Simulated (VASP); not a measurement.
# Sn (Fd-3m) in VASP: single point with LDA

Aim: the single point of Sn with LDA.

Everything below comes from runs of VASP 6.6.1. Logs are shortened: lines on timing, memory, paths and dates and some standing lists are left out, and cuts for length are marked.

## 1. The cell of the first run

It takes space group Fd-3m (No. 227, cubic). The conventional cell has a = 6.467 Å, b = 6.467 Å, c = 6.467 Å, α = 90.00°, β = 90.00°, γ = 90.00°. Within 3.7 Å of Sn (site symmetry -43m) lie 4 Sn at 2.80 Å.

This isn't the form of Sn at room conditions, which is tetragonal (white tin).

## 2. Single point, LDA

POSCAR reads:

```
Sn
1.0
    0.0000000000      3.2333430000      3.2333430000
    3.2333430000      0.0000000000      3.2333430000
    3.2333430000      3.2333430000      0.0000000000
Sn
2
Direct
    0.5000000000      0.5000000000      0.5000000000
    0.7500000000      0.7500000000      0.7500000000
```

INCAR.step1 reads:

```
SYSTEM = Sn
PREC     = Accurate       ! precision mode
ENCUT    = 400            ! plane-wave cutoff, eV
EDIFF    = 1E-6           ! SCF threshold, eV
ISMEAR   = -1             ! smearing method
SIGMA    = 0.1            ! smearing width, eV
LREAL    = .False.        ! projectors in reciprocal space
LASPH    = .True.         ! aspherical terms in the spheres
NELM     = 120            ! most SCF steps
ALGO     = Normal         ! electronic algorithm
ISIF     = 2              ! what is computed and relaxed
LWAVE    = .False.        ! write WAVECAR
LCHARG   = .True.         ! write CHGCAR
NBANDS   = 21             ! bands
GGA_COMPAT= .False.      
NEDOS    = 2001           ! points of the DOS
LORBIT   = 11             ! projections on sites
```

KPOINTS.step1 reads:

```
regular mesh
0
Gamma
  9 9 9
  0 0 0
```

INCAR.step2 reads:

```
SYSTEM = Sn
PREC     = Accurate       ! precision mode
ENCUT    = 400            ! plane-wave cutoff, eV
EDIFF    = 1E-6           ! SCF threshold, eV
ISMEAR   = -5             ! smearing method
SIGMA    = 0.1            ! smearing width, eV
LREAL    = .False.        ! projectors in reciprocal space
LASPH    = .True.         ! aspherical terms in the spheres
NELM     = 120            ! most SCF steps
ALGO     = Normal         ! electronic algorithm
ISIF     = 2              ! what is computed and relaxed
LWAVE    = .False.        ! write WAVECAR
LCHARG   = .False.        ! write CHGCAR
LORBIT   = 11             ! projections on sites
NEDOS    = 2001           ! points of the DOS
ICHARG   = 11             ! starting density
GGA_COMPAT= .False.
```

KPOINTS.step2 reads:

```
regular mesh
0
Gamma
  14 14 14
  0 0 0
```

Potentials or basis: VASP PAW LDA potentials, release 64 (Sn_d).

Started as:

```bash
$ cat potpaw_LDA.64/Sn_d/POTCAR > POTCAR
$ cp INCAR.step1 INCAR
$ cp KPOINTS.step1 KPOINTS
$ mpirun -np 1 vasp_std > vasp.out
$ cp INCAR.step2 INCAR
$ cp KPOINTS.step2 KPOINTS
$ mpirun -np 1 vasp_std > vasp.out
```

OUTCAR:

```text
SYSTEM = Sn
   PREC = Accurate
   ENCUT = 400
   EDIFF = 1E-6
   ISMEAR = -5
   LREAL = .False.
   LASPH = .True.
   NELM = 120
   ISIF = 2
   LORBIT = 11
   ICHARG = 11

 ion  position               nearest neighbor table
   1  0.500  0.500  0.500-   2 2.80   2 2.80   2 2.80   2 2.80
   2  0.750  0.750  0.750-   1 2.80   1 2.80   1 2.80   1 2.80

  LATTYP: Found a face centered cubic cell.
 ALAT       =     6.4666860000

  Lattice vectors:

 A1 = (   0.0000000000,   3.2333430000,   3.2333430000)
 A2 = (   3.2333430000,   0.0000000000,   3.2333430000)
 A3 = (   3.2333430000,   3.2333430000,   0.0000000000)

Analysis of symmetry for initial positions (statically):
=====================================================================
 Subroutine PRICEL returns:
 Original cell was already a primitive cell.

 Routine SETGRP: Setting up the symmetry group for a
 face centered cubic supercell.

 Subroutine GETGRP returns: Found 48 space group operations
 (whereof 24 operations were pure point group operations)
 out of a pool of 48 trial point group operations.

The static configuration has the point symmetry T_d .
 The point group associated with its full space group is O_h .

Analysis of symmetry for dynamics (positions and initial velocities):
=====================================================================
 Subroutine PRICEL returns:
 Original cell was already a primitive cell.

 Routine SETGRP: Setting up the symmetry group for a
 face centered cubic supercell.

 Subroutine GETGRP returns: Found 48 space group operations
 (whereof 24 operations were pure point group operations)
 out of a pool of 48 trial point group operations.

The dynamic configuration has the point symmetry T_d .
 The point group associated with its full space group is O_h .

 Subroutine INISYM returns: Found 48 space group operations
 (whereof 24 operations are pure point group operations),
 and found     1 'primitive' translations

----------------------------------------------------------------------------------------

                                     Primitive cell

  volume of cell :      67.6060

  direct lattice vectors                    reciprocal lattice vectors
     0.000000000  3.233343000  3.233343000    -0.154638713  0.154638713  0.154638713
     3.233343000  0.000000000  3.233343000     0.154638713 -0.154638713  0.154638713
     3.233343000  3.233343000  0.000000000     0.154638713  0.154638713 -0.154638713

  length of vectors
     4.572637522  4.572637522  4.572637522     0.267842108  0.267842108  0.267842108

  position of ions in fractional coordinates (direct lattice)
     0.500000000  0.500000000  0.500000000
     0.750000000  0.750000000  0.750000000

  ion indices of the primitive-cell ions
   primitive index   ion index
                 1           1
                 2           2

----------------------------------------------------------------------------------------

 KPOINTS: regular mesh

Automatic generation of k-mesh.
 Grid dimensions read from file:
 generate k-points for:   14   14   14

 Generating k-lattice:

  Cartesian coordinates                     Fractional coordinates (reciprocal lattice)
    -0.011045622  0.011045622  0.011045622     0.071428571  0.000000000  0.000000000
     0.011045622 -0.011045622  0.011045622     0.000000000  0.071428571  0.000000000
     0.011045622  0.011045622 -0.011045622     0.000000000  0.000000000  0.071428571

  Length of vectors
     0.019131579  0.019131579  0.019131579

  Shift w.r.t. Gamma in fractional coordinates (k-lattice)
     0.000000000  0.000000000  0.000000000

 TETIRR: Found    389 inequivalent tetrahedra from    16464

 Subroutine IBZKPT returns following result:
 ===========================================

 Found    104 irreducible k-points:

 Following reciprocal coordinates:
            Coordinates               Weight
  0.000000  0.000000  0.000000      1.000000
  0.071429  0.000000  0.000000      8.000000
  0.142857  0.000000  0.000000      8.000000
  0.214286  0.000000  0.000000      8.000000
  0.285714  0.000000  0.000000      8.000000
  0.357143  0.000000  0.000000      8.000000
[... 16 lines left out ...]
  0.214286  0.142857  0.000000     24.000000
  0.285714  0.142857  0.000000     24.000000
 [... further k-points ...]
   k-points           NKPTS =    104   k-points in BZ     NKDIM =    104   number of bands    NBANDS=     18
   number of dos      NEDOS =   2001   number of ions     NIONS =      2
   total plane-waves  NPLWV =  27000
   dimension x,y,z NGX =    30 NGY =   30 NGZ =   30
   dimension x,y,z NGXF=    60 NGYF=   60 NGZF=   60
   ions per type =               2
   NGX,Y,Z   is equivalent  to a cutoff of  10.91, 10.91, 10.91 a.u.
   NGXF,Y,Z  is equivalent  to a cutoff of  21.81, 21.81, 21.81 a.u.
 SYSTEM =  Sn
   PREC   = accura    normal or accurate (medium, high low for compatibility)
   ISTART =      0    job   : 0-new  1-cont  2-samecut
   ICHARG =     11    charge: 1-file 2-atom 10-const
   ISPIN  =      1    spin polarized calculation?
   LNONCOLLINEAR =      F non collinear calculations
   LSORBIT =      F    spin-orbit coupling
   LASPH  =      T    aspherical Exc in radial PAW
   ENCUT  =  400.0 eV  29.40 Ry    5.42 a.u.   7.46  7.46  7.46*2*pi/ulx,y,z
   NELM   =    120;   NELMIN=  2; NELMDL=  0     # of ELM steps
   EDIFF  = 0.1E-05   stopping-criterion for ELM
   LREAL  =      F    real-space projection
   EDIFFG = 0.1E-04   stopping-criterion for IOM
   NSW    =      0    number of steps for IOM
   IBRION =     -1    ionic relax: 0-MD 1-quasi-New 2-CG
   NFREE  =      0    steps in history (QN), initial steepest desc. (CG)
   ISIF   =      2    stress and relaxation
   ISYM   =      2    0-nonsym 1-usesym 2-fastsym
   POTIM  = 0.5000    time-step for ionic-motion
   TEBEG  =    0.0;   TEEND  =   0.0 temperature during run
   PSTRESS=    0.0 pullay stress
   NELECT =      28.0000    total number of electrons
   NUPDOWN=      -1.0000    fix difference up-down
   EMIN   =  10.00;   EMAX   =-10.00  energy-range for DOS
   EFERMI =   0.00;   METHOD = LEGACY
   ISMEAR =    -5;   SIGMA  =   0.10  broadening in eV -4-tet -1-fermi 0-gaus
   EFERMI_NEDOS =   21; number of points for ismear=-14 and -15
   IALGO  =     38    algorithm
   IMIX   =      4    mixing-type and parameters
     AMIX     =   0.40;   BMIX     =  1.00
     AMIX_MAG =   1.60;   BMIX_MAG =  1.00
  volume/ion in A,a.u.               =      33.80       228.11
  Fermi-wavevector in a.u.,A,eV,Ry     =   1.220298  2.306028 20.260790  1.489126
  Thomas-Fermi vector in A             =   2.355520
   LORBIT       =     11    0 simple, 1 ext, 2 COOP (PROOUT), +10 PAW based schemes
   GGA     = CA    functional components
   LHFCALC =     F    Hartree Fock is set to
   AEXX    =    0.0000 exact exchange contribution
   IVDW    =     0    specifies the selected vdW correction
   LEPSILON=     F    determine dielectric tensor
   LRPA    =     F    only Hartree local field effects (RPA)
 non-spin polarized calculation
 Fermi weights with tetrahedron method with Bloechl corrections
  energy-cutoff  :      400.00
  volume of cell :       67.61
 maximum number of plane-waves:      1246
 NGX is ok and might be reduce to    30

 number of electron      28.0000008 magnetization

 Free energy of the ion-electron system (eV)
  ---------------------------------------------------
  ext. energy  EPLUGINS =         0.00000000
  ---------------------------------------------------
  free energy    TOTEN  =        -8.94420125 eV

  energy without entropy =       -8.94420125  energy(sigma->0) =       -8.94420125

 E-fermi :   5.4971     XC(G=0):  -9.2403

 val. band max:        5.5637540871   @ k =   0.0000   0.0000   0.0000
 cond. band min:       5.4002689937   @ k =   0.5000   0.0000   0.0000
 fundamental gap:     -0.1634850934
 Fermi energy:         5.4971051940

 k-point     1 :       0.0000    0.0000    0.0000
  band No.  band energies     occupation
      1     -16.1553      2.00000
      2     -16.1553      2.00000
      3     -16.1553      2.00000
      4     -16.0912      2.00000
      5     -16.0912      2.00000
      6     -15.7712      2.00000
[... 10 lines left out ...]
     17       7.6300      0.00000
     18       7.6300      0.00000

 k-point     2 :       0.0714    0.0000    0.0000
  band No.  band energies     occupation
      1     -16.1596      2.00000
      2     -16.1596      2.00000
      3     -16.1540      2.00000
      4     -16.0852      2.00000
      5     -16.0852      2.00000
      6     -15.7817      2.00000
[... 10 lines left out ...]
     17       7.7683      0.00000
     18       7.8368      0.00000

 k-point     3 :       0.1429    0.0000    0.0000
  band No.  band energies     occupation
      1     -16.1688      2.00000
      2     -16.1688      2.00000
      3     -16.1503      2.00000
      4     -16.0717      2.00000
      5     -16.0717      2.00000
      6     -15.7963      2.00000
[... 10 lines left out ...]
     17       8.0852      0.00000
     18       8.5057      0.00000

 k-point     4 :       0.2143    0.0000    0.0000
  band No.  band energies     occupation
      1     -16.1779      2.00000
      2     -16.1779      2.00000
      3     -16.1449      2.00000
      4     -16.0568      2.00000
      5     -16.0568      2.00000
      6     -15.8095      2.00000
[... 375 lines left out ...]
      4     -16.0743      2.00000
      5     -16.0505      2.00000
      6     -15.8359      2.00000
[... 10 lines left out ...]
     17       8.8361      0.00000
     18       8.8361      0.00000

 k-point    23 :       0.2143    0.1429    0.0000
  band No.  band energies     occupation
      1     -16.1786      2.00000
      2     -16.1733      2.00000
      3     -16.1563      2.00000
      4     -16.0633      2.00000
      5     -16.0330      2.00000
      6     -15.8557      2.00000
[... 10 lines left out ...]
     17       9.2682      0.00000
     18       9.3340      0.00000

 k-point    24 :       0.2857    0.1429    0.0000
  band No.  band energies     occupation
      1     -16.1912      2.00000
      2     -16.1808      2.00000
      3     -16.1440      2.00000
      4     -16.0497      2.00000
      5     -16.0169      2.00000
      6     -15.8711      2.00000
[... 10 lines left out ...]
     17       9.5634      0.00000
     18       9.5982      0.00000

 [... further k-points ...]

------------------------ aborting loop because EDIFF is reached ----------------------------------------

  FORCE on cell =-STRESS in cart. coord.  units (eV):
  Direction    XX          YY          ZZ          XY          YZ          ZX
  --------------------------------------------------------------------------------------
  -------------------------------------------------------------------------------------
  Total        0.0297143      0.0297143      0.0297143      0.0000000     -0.0000000     -0.0000000
  in kB        0.7041918      0.7041918      0.7041918      0.0000000     -0.0000000     -0.0000000
  external PRESSURE =       0.7041918 kB  Pullay stress =       0.0000000 kB

 VOLUME and BASIS-vectors are now :
 -----------------------------------------------------------------------------
  energy-cutoff  :      400.00
  volume of cell :       67.61
      direct lattice vectors                 reciprocal lattice vectors
     0.000000000  3.233343000  3.233343000    -0.154638713  0.154638713  0.154638713
     3.233343000  0.000000000  3.233343000     0.154638713 -0.154638713  0.154638713
     3.233343000  3.233343000  0.000000000     0.154638713  0.154638713 -0.154638713

 POSITION                                       TOTAL-FORCE (eV/Angst)
 -----------------------------------------------------------------------------------
      3.23334      3.23334      3.23334         0.000000      0.000000      0.000000
      4.85001      4.85001      4.85001        -0.000000     -0.000000     -0.000000
 -----------------------------------------------------------------------------------
    total drift:                                0.000000     -0.000000      0.000000

  FREE ENERGIE OF THE ION-ELECTRON SYSTEM (eV)
  ---------------------------------------------------
  free  energy   TOTEN  =        -8.9442012526 eV

  energy  without entropy=       -8.9442012526  energy(sigma->0) =       -8.94420125

 total charge

# of ion       s       p       d       tot
------------------------------------------
    1        1.175   1.230   9.969  12.373
    2        1.175   1.230   9.969  12.373
--------------------------------------------------
tot          2.349   2.460  19.937  24.747
```

Wall time 46 s (1 thread of Intel Xeon Platinum 8488C (Sapphire Rapids), shared host); peak memory 0.18 GiB.

Results:

```yaml
Valence_electrons_inside_the_program's_atomic_spheres: Sn 12.37
```

Caveat: spin-orbit coupling is left out, which moves the levels of the heavy elements.
